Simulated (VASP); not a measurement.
# HgPt3 (Pm-3m) in VASP: single point with LDA

Aim: the single point of HgPt3 with LDA.

All numbers are computed with VASP 6.6.1; they aren't measurements. Logs are shortened: lines on timing, memory, paths and dates and some standing lists are left out, and cuts for length are marked.

## 1. The cell of the first run

It takes space group Pm-3m (No. 221, cubic). Conventional cell: a = 4.073 Å, b = 4.073 Å, c = 4.073 Å, α = 90.00°, β = 90.00°, γ = 90.00°. Within 3.8 Å of Hg (site symmetry m-3m) lie 12 Pt at 2.88 Å. Within 3.8 Å of Pt (site symmetry 4/mmm) lie 4 Hg at 2.88 Å and 8 Pt at 2.88 Å.

## 2. Single point, LDA

The input, INCAR:

```
  PREC = Accurate
  ENCUT = 500
  EDIFF = 1E-6
  ISMEAR = 0
  SIGMA = 0.1
  LREAL = False
  LASPH = True
  NELM = 120
  ALGO = Normal
  ISIF = 2
  LWAVE = False
  LCHARG = False
  GGA = CA
  NBANDS = 29
  GGA_COMPAT = False
```

The input, KPOINTS:

```
regular mesh
0
Gamma
  4 4 4
```

The input, POSCAR:

```
HgPt3
1.0
    4.0725700000      0.0000000000      0.0000000000
    0.0000000000      4.0725700000      0.0000000000
    0.0000000000      0.0000000000      4.0725700000
Hg Pt
1 3
Direct
    0.0000000000      0.0000000000      0.0000000000
    0.0000000000      0.5000000000      0.5000000000
    0.5000000000      0.5000000000      0.0000000000
    0.5000000000      0.0000000000      0.5000000000
```

Potentials or basis: VASP PAW LDA potentials, release 64 (Hg, Pt).

The run is started by

```sh
> cat potpaw_LDA.64/Hg/POTCAR potpaw_LDA.64/Pt/POTCAR > POTCAR
> mpirun -np 1 vasp_std > vasp.out
```

OUTCAR:

```text
PREC = Accurate
   ENCUT = 500
   EDIFF = 1E-6
   ISMEAR = 0
   LREAL = False
   LASPH = True
   NELM = 120
   ISIF = 2
   GGA = CA

 ion  position               nearest neighbor table
   1  0.000  0.000  0.000-   2 2.88   3 2.88   4 2.88   2 2.88   4 2.88   2 2.88   3 2.88   2 2.88
                             3 2.88   4 2.88   4 2.88   3 2.88
   2  0.000  0.500  0.500-   1 2.88   3 2.88   4 2.88   1 2.88   3 2.88   1 2.88   4 2.88   1 2.88
                             3 2.88   4 2.88   3 2.88   4 2.88
   3  0.500  0.500  0.000-   1 2.88   2 2.88   4 2.88   2 2.88   4 2.88   1 2.88   4 2.88   4 2.88
                             1 2.88   2 2.88   2 2.88   1 2.88
   4  0.500  0.000  0.500-   1 2.88   2 2.88   3 2.88   1 2.88   3 2.88   2 2.88   3 2.88   3 2.88
                             1 2.88   2 2.88   1 2.88   2 2.88

  LATTYP: Found a simple cubic cell.
 ALAT       =     4.0725700000

  Lattice vectors:

 A1 = (   4.0725700000,   0.0000000000,   0.0000000000)
 A2 = (   0.0000000000,   4.0725700000,   0.0000000000)
 A3 = (   0.0000000000,   0.0000000000,   4.0725700000)

Analysis of symmetry for initial positions (statically):
=====================================================================
 Subroutine PRICEL returns:
 Original cell was already a primitive cell.

 Routine SETGRP: Setting up the symmetry group for a
 simple cubic supercell.

 Subroutine GETGRP returns: Found 48 space group operations
 (whereof 48 operations were pure point group operations)
 out of a pool of 48 trial point group operations.

The static configuration has the point symmetry O_h .

Analysis of symmetry for dynamics (positions and initial velocities):
=====================================================================
 Subroutine PRICEL returns:
 Original cell was already a primitive cell.

 Routine SETGRP: Setting up the symmetry group for a
 simple cubic supercell.

 Subroutine GETGRP returns: Found 48 space group operations
 (whereof 48 operations were pure point group operations)
 out of a pool of 48 trial point group operations.

The dynamic configuration has the point symmetry O_h .

 Subroutine INISYM returns: Found 48 space group operations
 (whereof 48 operations are pure point group operations),
 and found     1 'primitive' translations

----------------------------------------------------------------------------------------

                                     Primitive cell

  volume of cell :      67.5469

  direct lattice vectors                    reciprocal lattice vectors
     4.072570000  0.000000000  0.000000000     0.245545196  0.000000000  0.000000000
     0.000000000  4.072570000  0.000000000     0.000000000  0.245545196  0.000000000
     0.000000000  0.000000000  4.072570000     0.000000000  0.000000000  0.245545196

  length of vectors
     4.072570000  4.072570000  4.072570000     0.245545196  0.245545196  0.245545196

  position of ions in fractional coordinates (direct lattice)
     0.000000000  0.000000000  0.000000000
     0.000000000  0.500000000  0.500000000
     0.500000000  0.500000000  0.000000000
     0.500000000  0.000000000  0.500000000

  ion indices of the primitive-cell ions
   primitive index   ion index
                 1           1
                 2           2
                 3           3
                 4           4

----------------------------------------------------------------------------------------

 KPOINTS: regular mesh

Automatic generation of k-mesh.
 Grid dimensions read from file:
 generate k-points for:    4    4    4

 Generating k-lattice:

  Cartesian coordinates                     Fractional coordinates (reciprocal lattice)
     0.061386299  0.000000000  0.000000000     0.250000000  0.000000000  0.000000000
     0.000000000  0.061386299  0.000000000     0.000000000  0.250000000  0.000000000
     0.000000000  0.000000000  0.061386299     0.000000000  0.000000000  0.250000000

  Length of vectors
     0.061386299  0.061386299  0.061386299

  Shift w.r.t. Gamma in fractional coordinates (k-lattice)
     0.000000000  0.000000000  0.000000000

 Subroutine IBZKPT returns following result:
 ===========================================

 Found     10 irreducible k-points:

 Following reciprocal coordinates:
            Coordinates               Weight
  0.000000  0.000000  0.000000      1.000000
  0.250000  0.000000  0.000000      6.000000
  0.500000  0.000000  0.000000      3.000000
  0.250000  0.250000  0.000000     12.000000
  0.500000  0.250000  0.000000     12.000000
  0.500000  0.500000  0.000000      3.000000
  0.250000  0.250000  0.250000      8.000000
  0.500000  0.250000  0.250000     12.000000
  0.500000  0.500000  0.250000      6.000000
  0.500000  0.500000  0.500000      1.000000
   k-points           NKPTS =     10   k-points in BZ     NKDIM =     10   number of bands    NBANDS=     29
   number of dos      NEDOS =    301   number of ions     NIONS =      4
   total plane-waves  NPLWV =  27000
   dimension x,y,z NGX =    30 NGY =   30 NGZ =   30
   dimension x,y,z NGXF=    60 NGYF=   60 NGZF=   60
   ions per type =               1   3
   NGX,Y,Z   is equivalent  to a cutoff of  12.25, 12.25, 12.25 a.u.
   NGXF,Y,Z  is equivalent  to a cutoff of  24.49, 24.49, 24.49 a.u.
 SYSTEM =  unknown system
   PREC   = accura    normal or accurate (medium, high low for compatibility)
   ISTART =      0    job   : 0-new  1-cont  2-samecut
   ICHARG =      2    charge: 1-file 2-atom 10-const
   ISPIN  =      1    spin polarized calculation?
   LNONCOLLINEAR =      F non collinear calculations
   LSORBIT =      F    spin-orbit coupling
   LASPH  =      T    aspherical Exc in radial PAW
   ENCUT  =  500.0 eV  36.75 Ry    6.06 a.u.   7.43  7.43  7.43*2*pi/ulx,y,z
   NELM   =    120;   NELMIN=  2; NELMDL= -5     # of ELM steps
   EDIFF  = 0.1E-05   stopping-criterion for ELM
   LREAL  =      F    real-space projection
   EDIFFG = 0.1E-04   stopping-criterion for IOM
   NSW    =      0    number of steps for IOM
   IBRION =     -1    ionic relax: 0-MD 1-quasi-New 2-CG
   NFREE  =      0    steps in history (QN), initial steepest desc. (CG)
   ISIF   =      2    stress and relaxation
   ISYM   =      2    0-nonsym 1-usesym 2-fastsym
   POTIM  = 0.5000    time-step for ionic-motion
   TEBEG  =    0.0;   TEEND  =   0.0 temperature during run
   PSTRESS=    0.0 pullay stress
   NELECT =      42.0000    total number of electrons
   NUPDOWN=      -1.0000    fix difference up-down
   EMIN   =  10.00;   EMAX   =-10.00  energy-range for DOS
   EFERMI =   0.00;   METHOD = LEGACY
   ISMEAR =     0;   SIGMA  =   0.10  broadening in eV -4-tet -1-fermi 0-gaus
   EFERMI_NEDOS =   21; number of points for ismear=-14 and -15
   IALGO  =     38    algorithm
   IMIX   =      4    mixing-type and parameters
     AMIX     =   0.40;   BMIX     =  1.00
     AMIX_MAG =   1.60;   BMIX_MAG =  1.00
  volume/ion in A,a.u.               =      16.89       113.96
  Fermi-wavevector in a.u.,A,eV,Ry     =   1.397299  2.640512 26.564623  1.952445
  Thomas-Fermi vector in A             =   2.520569
   LORBIT       =      0    0 simple, 1 ext, 2 COOP (PROOUT), +10 PAW based schemes
   GGA     = CA    functional components
   LHFCALC =     F    Hartree Fock is set to
   AEXX    =    0.0000 exact exchange contribution
   IVDW    =     0    specifies the selected vdW correction
   LEPSILON=     F    determine dielectric tensor
   LRPA    =     F    only Hartree local field effects (RPA)
 non-spin polarized calculation
 Gauss-broadening in eV      SIGMA  =   0.10
  energy-cutoff  :      500.00
  volume of cell :       67.55
 maximum number of plane-waves:      1747
 NGX is ok and might be reduce to    30

 number of electron      41.9999987 magnetization

 Free energy of the ion-electron system (eV)
  ---------------------------------------------------
  ext. energy  EPLUGINS =         0.00000000
  ---------------------------------------------------
  free energy    TOTEN  =       -23.27509604 eV

  energy without entropy =      -23.25313596  energy(sigma->0) =      -23.26411600

 E-fermi :   7.8996     XC(G=0): -13.0338

 val. band max:        7.8805705044   @ k =   0.5000   0.5000   0.2500
 cond. band min:       7.9140793621   @ k =   0.5000   0.2500   0.2500
 fundamental gap:      0.0335088577
 Fermi energy:         7.8995519071

 k-point     1 :       0.0000    0.0000    0.0000
  band No.  band energies     occupation
      1      -1.7006      2.00000
      2       0.1093      2.00000
      3       0.1093      2.00000
      4       0.4825      2.00000
      5       0.4825      2.00000
      6       0.4825      2.00000
[... 21 lines left out ...]
     28      18.0688      0.00000
     29      18.0688      0.00000

 k-point     2 :       0.2500    0.0000    0.0000
  band No.  band energies     occupation
      1      -0.9902      2.00000
      2       0.3541      2.00000
      3       0.4153      2.00000
      4       0.5867      2.00000
      5       0.7120      2.00000
      6       0.7120      2.00000
[... 21 lines left out ...]
     28      17.4722      0.00000
     29      18.2468      0.00000

 k-point     3 :       0.5000    0.0000    0.0000
  band No.  band energies     occupation
      1       0.1360      2.00000
      2       0.6214      2.00000
      3       0.7017      2.00000
      4       1.0047      2.00000
      5       1.0047      2.00000
      6       1.2497      2.00000
[... 21 lines left out ...]
     28      15.0699      0.00000
     29      17.9041      0.00000

 k-point     4 :       0.2500    0.2500    0.0000
  band No.  band energies     occupation
      1      -0.3724      2.00000
      2       0.4893      2.00000
      3       0.6862      2.00000
      4       0.7375      2.00000
      5       0.8099      2.00000
      6       0.9226      2.00000
[... 149 lines left out ...]
     28      17.1759      0.00000
     29      20.2761      0.00000

 k-point     9 :       0.5000    0.5000    0.2500
  band No.  band energies     occupation
      1       0.2517      2.00000
      2       0.4389      2.00000
      3       0.4389      2.00000
      4       1.0831      2.00000
      5       1.3388      2.00000
      6       1.3473      2.00000
[... 21 lines left out ...]
     28      14.5417      0.00000
     29      21.7257      0.00000

 k-point    10 :       0.5000    0.5000    0.5000
  band No.  band energies     occupation
      1       0.0921      2.00000
      2       0.0921      2.00000
      3       0.0921      2.00000
      4       0.9496      2.00000
      5       1.2468      2.00000
      6       1.2468      2.00000
[... 21 lines left out ...]
     28      12.4608      0.00000
     29      22.3283      0.00000

------------------------ aborting loop because EDIFF is reached ----------------------------------------

  FORCE on cell =-STRESS in cart. coord.  units (eV):
  Direction    XX          YY          ZZ          XY          YZ          ZX
  --------------------------------------------------------------------------------------
  -------------------------------------------------------------------------------------
  Total       -6.0024620     -6.0024620     -6.0024620      0.0000000     -0.0000000      0.0000000
  in kB     -142.3751949   -142.3751949   -142.3751949      0.0000000     -0.0000000      0.0000000
  external PRESSURE =    -142.3751949 kB  Pullay stress =       0.0000000 kB

 VOLUME and BASIS-vectors are now :
 -----------------------------------------------------------------------------
  energy-cutoff  :      500.00
  volume of cell :       67.55
      direct lattice vectors                 reciprocal lattice vectors
     4.072570000  0.000000000  0.000000000     0.245545196  0.000000000  0.000000000
     0.000000000  4.072570000  0.000000000     0.000000000  0.245545196  0.000000000
     0.000000000  0.000000000  4.072570000     0.000000000  0.000000000  0.245545196

 POSITION                                       TOTAL-FORCE (eV/Angst)
 -----------------------------------------------------------------------------------
      0.00000      0.00000      0.00000         0.000000      0.000000      0.000000
      0.00000      2.03628      2.03628         0.000000      0.000000      0.000000
      2.03628      2.03628      0.00000         0.000000      0.000000      0.000000
      2.03628      0.00000      2.03628         0.000000      0.000000      0.000000
 -----------------------------------------------------------------------------------
    total drift:                                0.000000      0.000000     -0.000000

  FREE ENERGIE OF THE ION-ELECTRON SYSTEM (eV)
  ---------------------------------------------------
  free  energy   TOTEN  =       -23.2750960437 eV

  energy  without entropy=      -23.2531359582  energy(sigma->0) =      -23.26411600
```

It used 16 s of CPU time on 1 thread of Intel(R) Xeon(R) Processor (Emerald Rapids), with other jobs on the host.

What came out:

```yaml
Free_energy: -23.2751 eV
Pressure: -14.2 GPa
Band_gap_on_the_k_mesh: zero (bands 21 and 22 overlap by 0.90 eV)
```

Caveat: the k points lie up to 0.39 Å⁻¹ apart, too coarse for converged energies and pressures of a metal; spin-orbit coupling is left out, which moves the levels of the heavy elements.

The gap in the log of VASP goes by the Fermi energy; the results here count the filled bands.